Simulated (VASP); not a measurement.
# Pd (R-3m) in VASP: single point with r2SCAN

Aim: the single point of Pd with r2SCAN.

Everything below comes from runs of VASP 6.6.1. Logs are shortened: lines on timing, memory, paths and dates and some standing lists are left out, and cuts for length are marked.

### 1 The cell of the first run

It takes space group R-3m (No. 166, trigonal). The conventional cell has a = 2.739 Å, b = 2.739 Å, c = 20.630 Å, α = 90.00°, β = 90.00°, γ = 120.00°. Pd (site symmetry -3m) has 12 Pd at 2.74 to 2.78 Å within 3.6 Å. Pd (site symmetry 3m) has 12 Pd at 2.74 to 2.79 Å within 3.6 Å.

### 2 Single point, r2SCAN

The input, POSCAR:

```
Pd
1.0
    1.3692884660      0.7905590645      6.8766475755
   -1.3692884660      0.7905590645      6.8766475755
    0.0000000000     -1.5811181289      6.8766475755
Pd
3
Direct
    0.0000000000      0.0000000000      0.0000000000
    0.2224604378      0.2224604378      0.2224604378
    0.7775395622      0.7775395622      0.7775395622
```

The input, INCAR.step1:

```
SYSTEM = Pd
PREC     = Accurate       ! precision mode
ENCUT    = 520            ! plane-wave cutoff, eV
ISMEAR   = 0              ! smearing method
SIGMA    = 0.1            ! smearing width, eV
LREAL    = .False.        ! projectors in reciprocal space
LASPH    = .True.         ! aspherical terms in the spheres
NELM     = 60             ! most SCF steps
NBANDS   = 22             ! bands
GGA      = PE             ! functional
ALGO     = Normal         ! electronic algorithm
EDIFF    = 1E-4           ! SCF threshold, eV
LWAVE    = .True.         ! write WAVECAR
LCHARG   = .False.        ! write CHGCAR
```

The input, INCAR.step2:

```
SYSTEM = Pd
PREC     = Accurate       ! precision mode
ENCUT    = 520            ! plane-wave cutoff, eV
EDIFF    = 1E-7           ! SCF threshold, eV
ISMEAR   = 0              ! smearing method
SIGMA    = 0.1            ! smearing width, eV
LREAL    = .False.        ! projectors in reciprocal space
LASPH    = .True.         ! aspherical terms in the spheres
NELM     = 60             ! most SCF steps
ALGO     = Normal         ! electronic algorithm
ISIF     = 2              ! what is computed and relaxed
LWAVE    = .False.        ! write WAVECAR
LCHARG   = .True.         ! write CHGCAR
METAGGA  = R2SCAN         ! meta-GGA
LMIXTAU  = .True.       
LELF     = .True.         ! ELF
LVHAR    = .True.       
NBANDS   = 22             ! bands
ISTART   = 1
```

The input, KPOINTS:

```
Automatic mesh
0
Gamma
  6 6 6
  0 0 0
```

Potentials or basis: VASP PAW PBE potentials, release 64 (Pd).

Started as:

```
cat potpaw_PBE.64/Pd/POTCAR > POTCAR
cp INCAR.step1 INCAR
mpirun -np 1 vasp_std > vasp.out
cp INCAR.step2 INCAR
mpirun -np 1 vasp_std > vasp.out
```

OUTCAR:

```text
SYSTEM = Pd
   PREC = Accurate
   ENCUT = 520
   EDIFF = 1E-7
   ISMEAR = 0
   LREAL = .False.
   LASPH = .True.
   NELM = 60
   ISIF = 2
   METAGGA = R2SCAN
   ISTART = 1

 ion  position               nearest neighbor table
   1  0.000  0.000  0.000-   3 2.78   3 2.78   2 2.78   2 2.78   3 2.78   2 2.78
   2  0.222  0.222  0.222-   1 2.78   1 2.78   1 2.78   3 2.79   3 2.79   3 2.79
   3  0.778  0.778  0.778-   1 2.78   1 2.78   1 2.78   2 2.79   2 2.79   2 2.79

  LATTYP: Found a trigonal (rhomboedric) cell.
 ALAT       =     7.0560765596
 COS(alpha) =     0.9246829456

  Lattice vectors:

 A1 = (   1.3692884660,   0.7905590645,   6.8766475755)
 A2 = (  -1.3692884660,   0.7905590645,   6.8766475755)
 A3 = (   0.0000000000,  -1.5811181289,   6.8766475755)

Analysis of symmetry for initial positions (statically):
=====================================================================
 Subroutine PRICEL returns:
 Original cell was already a primitive cell.

 Routine SETGRP: Setting up the symmetry group for a
 trigonal (rhombohedral) supercell.

 Subroutine GETGRP returns: Found 12 space group operations
 (whereof 12 operations were pure point group operations)
 out of a pool of 12 trial point group operations.

The static configuration has the point symmetry D_3d.

Analysis of symmetry for dynamics (positions and initial velocities):
=====================================================================
 Subroutine PRICEL returns:
 Original cell was already a primitive cell.

 Routine SETGRP: Setting up the symmetry group for a
 trigonal (rhombohedral) supercell.

 Subroutine GETGRP returns: Found 12 space group operations
 (whereof 12 operations were pure point group operations)
 out of a pool of 12 trial point group operations.

The dynamic configuration has the point symmetry D_3d.

 Subroutine INISYM returns: Found 12 space group operations
 (whereof 12 operations are pure point group operations),
 and found     1 'primitive' translations

----------------------------------------------------------------------------------------

                                     Primitive cell

  volume of cell :      44.6640

  direct lattice vectors                    reciprocal lattice vectors
     1.369288466  0.790559065  6.876647575     0.365153152  0.210821271  0.048473232
[... 80 lines left out ...]
   ISTART =      1    job   : 0-new  1-cont  2-samecut
   ICHARG =      0    charge: 1-file 2-atom 10-const
   ISPIN  =      1    spin polarized calculation?
   LNONCOLLINEAR =      F non collinear calculations
   LSORBIT =      F    spin-orbit coupling
   LASPH  =      T    aspherical Exc in radial PAW
   ENCUT  =  520.0 eV  38.22 Ry    6.18 a.u.  13.12 13.12 13.12*2*pi/ulx,y,z
   NELM   =     60;   NELMIN=  2; NELMDL=  0     # of ELM steps
   EDIFF  = 0.1E-06   stopping-criterion for ELM
   LREAL  =      F    real-space projection
   EDIFFG = 0.1E-05   stopping-criterion for IOM
   NSW    =      0    number of steps for IOM
   IBRION =     -1    ionic relax: 0-MD 1-quasi-New 2-CG
   NFREE  =      0    steps in history (QN), initial steepest desc. (CG)
   ISIF   =      2    stress and relaxation
   ISYM   =      2    0-nonsym 1-usesym 2-fastsym
   POTIM  = 0.5000    time-step for ionic-motion
   TEBEG  =    0.0;   TEEND  =   0.0 temperature during run
   PSTRESS=    0.0 pullay stress
   NELECT =      30.0000    total number of electrons
   NUPDOWN=      -1.0000    fix difference up-down
   EMIN   =  10.00;   EMAX   =-10.00  energy-range for DOS
   EFERMI =   0.00;   METHOD = LEGACY
   ISMEAR =     0;   SIGMA  =   0.10  broadening in eV -4-tet -1-fermi 0-gaus
   EFERMI_NEDOS =   21; number of points for ismear=-14 and -15
   IALGO  =     38    algorithm
   IMIX   =      4    mixing-type and parameters
     AMIX     =   0.40;   BMIX     =  1.00
     AMIX_MAG =   1.60;   BMIX_MAG =  1.00
  volume/ion in A,a.u.               =      14.89       100.47
  Fermi-wavevector in a.u.,A,eV,Ry     =   1.433715  2.709328 27.967301  2.055539
  Thomas-Fermi vector in A             =   2.553203
   LORBIT       =      0    0 simple, 1 ext, 2 COOP (PROOUT), +10 PAW based schemes
   METAGGA = R2SCAN    functional components
   LHFCALC =     F    Hartree Fock is set to
   AEXX    =    0.0000 exact exchange contribution
   IVDW    =     0    specifies the selected vdW correction
   LEPSILON=     F    determine dielectric tensor
   LRPA    =     F    only Hartree local field effects (RPA)
 non-spin polarized calculation
 Gauss-broadening in eV      SIGMA  =   0.10
  energy-cutoff  :      520.00
  volume of cell :       44.66
 maximum number of plane-waves:      1210
 NGX is ok and might be reduce to    54

 number of electron      29.9999998 magnetization

 Free energy of the ion-electron system (eV)
  ---------------------------------------------------
  ext. energy  EPLUGINS =         0.00000000
  ---------------------------------------------------
  free energy    TOTEN  =       -68.81818610 eV

  energy without entropy =      -68.79625480  energy(sigma->0) =      -68.80722045

 E-fermi :   9.4196     XC(G=0): -14.0814

 val. band max:        9.4048913476   @ k =   0.5000   0.5000   0.1667
 cond. band min:       9.4454354954   @ k =   0.5000  -0.0000   0.0000
 fundamental gap:      0.0405441478
 Fermi energy:         9.4195910913

 k-point     1 :       0.0000    0.0000    0.0000
  band No.  band energies     occupation
      1       2.3234      2.00000
      2       4.1601      2.00000
      3       4.1610      2.00000
      4       6.4008      2.00000
      5       6.5147      2.00000
      6       6.5147      2.00000
[... 589 lines left out ...]
     21      20.5867      0.00000
     22      20.9499      0.00000

 [... further k-points ...]
[... 5 lines left out ...]
  --------------------------------------------------------------------------------------
  -------------------------------------------------------------------------------------
  Total        0.1980905      0.1980905      0.2036840      0.0000000      0.0000000      0.0000000
  in kB        7.1058636      7.1058636      7.3065127      0.0000000      0.0000000      0.0000000
  external PRESSURE =       7.1727466 kB  Pullay stress =       0.0000000 kB

 VOLUME and BASIS-vectors are now :
 -----------------------------------------------------------------------------
  energy-cutoff  :      520.00
  volume of cell :       44.66
      direct lattice vectors                 reciprocal lattice vectors
     1.369288466  0.790559065  6.876647575     0.365153152  0.210821271  0.048473232
    -1.369288466  0.790559065  6.876647575    -0.365153152  0.210821271  0.048473232
     0.000000000 -1.581118129  6.876647575     0.000000000 -0.421642542  0.048473232

 POSITION                                       TOTAL-FORCE (eV/Angst)
 -----------------------------------------------------------------------------------
      0.00000      0.00000      0.00000         0.000000      0.000000     -0.000000
      0.00000      0.00000      4.58935         0.000000     -0.000000     -0.007598
      0.00000      0.00000     16.04060         0.000000      0.000000      0.007598
 -----------------------------------------------------------------------------------
    total drift:                                0.000000      0.000000     -0.000000

  FREE ENERGIE OF THE ION-ELECTRON SYSTEM (eV)
  ---------------------------------------------------
  free  energy   TOTEN  =       -68.8181861017 eV

  energy  without entropy=      -68.7962548022  energy(sigma->0) =      -68.80722045
```

OSZICAR.step1:

```text
N       E                     dE             d eps       ncg     rms          rms(c)
DAV:   1     0.186815383031E+03    0.18682E+03   -0.15046E+04  1408   0.132E+03
DAV:   2    -0.127037410896E+02   -0.19952E+03   -0.18710E+03  1438   0.304E+02
DAV:   3    -0.164689863972E+02   -0.37652E+01   -0.37169E+01  1672   0.466E+01
DAV:   4    -0.164994398464E+02   -0.30453E-01   -0.30448E-01  1612   0.405E+00
DAV:   5    -0.164999619036E+02   -0.52206E-03   -0.52205E-03  1648   0.586E-01    0.131E+01
DAV:   6    -0.156759064964E+02    0.82406E+00   -0.21600E+00  1570   0.130E+01    0.635E+00
DAV:   7    -0.156565568214E+02    0.19350E-01   -0.15738E-01  1642   0.365E+00    0.324E+00
DAV:   8    -0.157243561205E+02   -0.67799E-01   -0.10872E+00  1534   0.902E+00    0.356E+00
DAV:   9    -0.156305804186E+02    0.93776E-01   -0.41791E-01  1558   0.588E+00    0.353E-01
DAV:  10    -0.156295907095E+02    0.98971E-03   -0.44400E-03  1570   0.500E-01    0.185E-01
DAV:  11    -0.156293910380E+02    0.19967E-03   -0.14568E-04  1132   0.888E-02    0.123E-01
DAV:  12    -0.156292838107E+02    0.10723E-03   -0.17969E-04   854   0.865E-02    0.380E-02
DAV:  13    -0.156292792167E+02    0.45940E-05   -0.44037E-05   764   0.439E-02
   1 F= -.15629279E+02 E0= -.15616778E+02  d E =-.250026E-01
```

Run time: 28 min. Hardware: 1 thread of Intel Xeon Platinum 8175M at 2.50GHz (Skylake/Cascade Lake), shared host; peak memory 0.43 GiB.

What came out:

* Free energy: -68.8182 eV
* Pressure: 0.7 GPa
* Largest force: 0.008 eV/Å
* Band gap on the k mesh: zero (bands 15 and 16 overlap by 1.10 eV)

Forces on the atoms (eV/Å):
```
Pd   0.000  0.000  0.000
Pd   0.000  0.000 -0.008
Pd   0.000  0.000  0.008
```

Caveat: the k points lie up to 0.44 Å⁻¹ apart, too coarse for converged energies and pressures of a metal; the PAW data sets were made with another functional, which shifts forces and pressure a little.

The gap in the log of VASP goes by the Fermi energy; the results here count the filled bands.